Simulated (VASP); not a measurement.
# WSe2 in VASP: single point with r2SCAN

Aim: the single point of WSe2 with r2SCAN.

Program: VASP 6.6.1. These are calculated values, not measurements. Logs are shortened: lines on timing, memory, paths and dates and some standing lists are left out, and cuts for length are marked.

**1. The cell of the first run**

The cell holds a slab with vacuum, 3 atoms: a = 3.318 Å, b = 3.318 Å, c = 16.658 Å, α = 90.00°, β = 90.00°, γ = 120.00°.

**2. Single point, r2SCAN**

File POSCAR:

```
WSe2
1.0
    3.3179375931      0.0000000000      0.0000000000
   -1.6589687966      2.8734182438      0.0000000000
    0.0000000000      0.0000000000     16.6581424200
W Se
1 2
Direct
    0.0000000000      0.0000000000      0.0000000000
    0.3333333300      0.6666666700      0.0997865200
    0.3333333300      0.6666666700      0.9002134800
```

File INCAR.step1:

```
SYSTEM = WSe2
PREC = Accurate
ENCUT = 550
ISMEAR = 0
SIGMA = 0.1
LREAL = .False.
LASPH = .True.
NELM = 120
NBANDS = 20
GGA = PE
ALGO = Normal
EDIFF = 1E-5
LWAVE = .True.
LCHARG = .False.
GGA_COMPAT = .False.
```

File INCAR.step2:

```
SYSTEM = WSe2
PREC = Accurate
ENCUT = 550
EDIFF = 1E-6
ISMEAR = 0
SIGMA = 0.1
LREAL = .False.
LASPH = .True.
NELM = 120
ALGO = Normal
ISIF = 2
LWAVE = .False.
LCHARG = .True.
METAGGA = R2SCAN
LMIXTAU = .True.
LELF = .True.
LVHAR = .True.
NBANDS = 20
ISTART = 1
GGA_COMPAT = .False.
```

File KPOINTS:

```
regular mesh
0
Gamma
  6 6 1
  0 0 0
```

Potentials or basis: VASP PAW PBE potentials, release 64 (W_sv, Se).

Started as:

```bash
> cat potpaw_PBE.64/W_sv/POTCAR potpaw_PBE.64/Se/POTCAR > POTCAR
> cp INCAR.step1 INCAR
> mpirun -np 1 vasp_std > vasp.out
> cp INCAR.step2 INCAR
> mpirun -np 1 vasp_std > vasp.out
```

OUTCAR:

```text
SYSTEM = WSe2
   PREC = Accurate
   ENCUT = 550
   EDIFF = 1E-6
   ISMEAR = 0
   LREAL = .False.
   LASPH = .True.
   NELM = 120
   ISIF = 2
   METAGGA = R2SCAN
   ISTART = 1

 ion  position               nearest neighbor table
   1  0.000  0.000  0.000-   2 2.54   3 2.54   2 2.54   3 2.54   2 2.54   3 2.54
   2  0.333  0.667  0.100-   1 2.54   1 2.54   1 2.54
   3  0.333  0.667  0.900-   1 2.54   1 2.54   1 2.54

  LATTYP: Found a hexagonal cell.
 ALAT       =     3.3179375931
 C/A-ratio  =     5.0206316281

  Lattice vectors:

 A1 = (   3.3179375931,   0.0000000000,   0.0000000000)
 A2 = (  -1.6589687966,   2.8734182438,   0.0000000000)
 A3 = (   0.0000000000,   0.0000000000,  16.6581424200)

Analysis of symmetry for initial positions (statically):
=====================================================================
 Subroutine PRICEL returns:
 Original cell was already a primitive cell.

 Routine SETGRP: Setting up the symmetry group for a
 hexagonal supercell.

 Subroutine GETGRP returns: Found 12 space group operations
 (whereof 12 operations were pure point group operations)
 out of a pool of 24 trial point group operations.

The static configuration has the point symmetry D_3h.

Analysis of symmetry for dynamics (positions and initial velocities):
=====================================================================
 Subroutine PRICEL returns:
 Original cell was already a primitive cell.

 Routine SETGRP: Setting up the symmetry group for a
 hexagonal supercell.

 Subroutine GETGRP returns: Found 12 space group operations
 (whereof 12 operations were pure point group operations)
 out of a pool of 24 trial point group operations.

The dynamic configuration has the point symmetry D_3h.

 Subroutine INISYM returns: Found 12 space group operations
 (whereof 12 operations are pure point group operations),
 and found     1 'primitive' translations

----------------------------------------------------------------------------------------

                                     Primitive cell

  volume of cell :     158.8158

  direct lattice vectors                    reciprocal lattice vectors
     3.317937593  0.000000000  0.000000000     0.301392046  0.174008779  0.000000000
    -1.658968797  2.873418244  0.000000000     0.000000000  0.348017558  0.000000000
     0.000000000  0.000000000 16.658142420     0.000000000  0.000000000  0.060030703
[... 65 lines left out ...]
   LASPH  =      T    aspherical Exc in radial PAW
   ENCUT  =  550.0 eV  40.42 Ry    6.36 a.u.   6.34  6.34 31.85*2*pi/ulx,y,z
   NELM   =    120;   NELMIN=  2; NELMDL=  0     # of ELM steps
   EDIFF  = 0.1E-05   stopping-criterion for ELM
   LREAL  =      F    real-space projection
   EDIFFG = 0.1E-04   stopping-criterion for IOM
   NSW    =      0    number of steps for IOM
   IBRION =     -1    ionic relax: 0-MD 1-quasi-New 2-CG
   NFREE  =      0    steps in history (QN), initial steepest desc. (CG)
   ISIF   =      2    stress and relaxation
   ISYM   =      2    0-nonsym 1-usesym 2-fastsym
   POTIM  = 0.5000    time-step for ionic-motion
   TEBEG  =    0.0;   TEEND  =   0.0 temperature during run
   PSTRESS=    0.0 pullay stress
   NELECT =      26.0000    total number of electrons
   NUPDOWN=      -1.0000    fix difference up-down
   EMIN   =  10.00;   EMAX   =-10.00  energy-range for DOS
   EFERMI =   0.00;   METHOD = LEGACY
   ISMEAR =     0;   SIGMA  =   0.10  broadening in eV -4-tet -1-fermi 0-gaus
   EFERMI_NEDOS =   21; number of points for ismear=-14 and -15
   IALGO  =     38    algorithm
   IMIX   =      4    mixing-type and parameters
     AMIX     =   0.40;   BMIX     =  1.00
     AMIX_MAG =   1.60;   BMIX_MAG =  1.00
  volume/ion in A,a.u.               =      52.94       357.25
  Fermi-wavevector in a.u.,A,eV,Ry     =   0.895574  1.692389 10.912587  0.802053
  Thomas-Fermi vector in A             =   2.017923
   LORBIT       =      0    0 simple, 1 ext, 2 COOP (PROOUT), +10 PAW based schemes
   METAGGA = R2SCAN    functional components
   LHFCALC =     F    Hartree Fock is set to
   AEXX    =    0.0000 exact exchange contribution
   IVDW    =     0    specifies the selected vdW correction
   LEPSILON=     F    determine dielectric tensor
   LRPA    =     F    only Hartree local field effects (RPA)
 non-spin polarized calculation
 Gauss-broadening in eV      SIGMA  =   0.10
  energy-cutoff  :      550.00
  volume of cell :      158.82
 maximum number of plane-waves:      4693
 NGX is ok and might be reduce to    28

 number of electron      26.0000002 magnetization

 Free energy of the ion-electron system (eV)
  ---------------------------------------------------
  ext. energy  EPLUGINS =         0.00000000
  ---------------------------------------------------
  free energy    TOTEN  =       -81.74855228 eV

  energy without entropy =      -81.74855228  energy(sigma->0) =      -81.74855228

 E-fermi :  -0.5857     XC(G=0):  -4.8458

 val. band max:       -1.0809231181   @ k =   0.3333   0.3333   0.0000
 cond. band min:       0.5517208780   @ k =   0.3333   0.3333   0.0000
 fundamental gap:      1.6326439962
 Fermi energy:        -0.5857027637

 k-point     1 :       0.0000    0.0000    0.0000
  band No.  band energies     occupation
      1     -77.0929      2.00000
      2     -40.6701      2.00000
      3     -40.5670      2.00000
      4     -40.5670      2.00000
      5     -16.4608      2.00000
      6     -15.1024      2.00000
[... 150 lines left out ...]
     19       5.6707      0.00000
     20       8.2509      0.00000

------------------------ aborting loop because EDIFF is reached ----------------------------------------

  FORCE on cell =-STRESS in cart. coord.  units (eV):
  Direction    XX          YY          ZZ          XY          YZ          ZX
  --------------------------------------------------------------------------------------
  -------------------------------------------------------------------------------------
  Total       -0.0387110     -0.0387110     -0.0081888      0.0000000      0.0000000     -0.0000000
  in kB       -0.3905273     -0.3905273     -0.0826108      0.0000000      0.0000000     -0.0000000
  external PRESSURE =      -0.2878885 kB  Pullay stress =       0.0000000 kB

 VOLUME and BASIS-vectors are now :
 -----------------------------------------------------------------------------
  energy-cutoff  :      550.00
  volume of cell :      158.82
      direct lattice vectors                 reciprocal lattice vectors
     3.317937593  0.000000000  0.000000000     0.301392046  0.174008779  0.000000000
    -1.658968797  2.873418244  0.000000000     0.000000000  0.348017558  0.000000000
     0.000000000  0.000000000 16.658142420     0.000000000  0.000000000  0.060030703

 POSITION                                       TOTAL-FORCE (eV/Angst)
 -----------------------------------------------------------------------------------
      0.00000      0.00000      0.00000        -0.000000      0.000000      0.000000
     -0.00000      1.91561      1.66226         0.000000      0.000000      0.001103
     -0.00000      1.91561     14.99588         0.000000      0.000000     -0.001103
 -----------------------------------------------------------------------------------
    total drift:                                0.000011     -0.000006      0.000000

  FREE ENERGIE OF THE ION-ELECTRON SYSTEM (eV)
  ---------------------------------------------------
  free  energy   TOTEN  =       -81.7485522849 eV

  energy  without entropy=      -81.7485522849  energy(sigma->0) =      -81.74855228
```

OSZICAR.step1:

```text
N       E                     dE             d eps       ncg     rms          rms(c)
DAV:   1     0.171336701332E+03    0.17134E+03   -0.12053E+04   336   0.113E+03
DAV:   2    -0.990475185137E+01   -0.18124E+03   -0.17451E+03   356   0.261E+02
DAV:   3    -0.224024333860E+02   -0.12498E+02   -0.12400E+02   380   0.633E+01
[... 11 lines left out ...]
DAV:  15    -0.216140620437E+02   -0.38453E-04   -0.11890E-05   268   0.158E-02    0.355E-03
DAV:  16    -0.216141189130E+02   -0.56869E-04   -0.75798E-06   300   0.861E-03    0.723E-03
DAV:  17    -0.216141714210E+02   -0.52508E-04   -0.32456E-06   260   0.478E-03    0.258E-03
DAV:  18    -0.216141820937E+02   -0.10673E-04   -0.35217E-07   228   0.196E-03    0.135E-03
DAV:  19    -0.216141854534E+02   -0.33597E-05   -0.17350E-07   204   0.127E-03
   1 F= -.21614185E+02 E0= -.21614185E+02  d E =-.972307E-11
```

It took 2.4 min on 1 thread of Intel Xeon 8481C, shared host; peak memory 0.34 GiB.

Results:

```
Free energy            : -81.7486 eV
Band gap on the k mesh : 1.63 eV
```

Caveat: there is no dipole correction, which matters where the two faces differ; the PAW data sets were made with another functional, which shifts forces and pressure a little; spin-orbit coupling is left out, which moves the levels of the heavy elements.
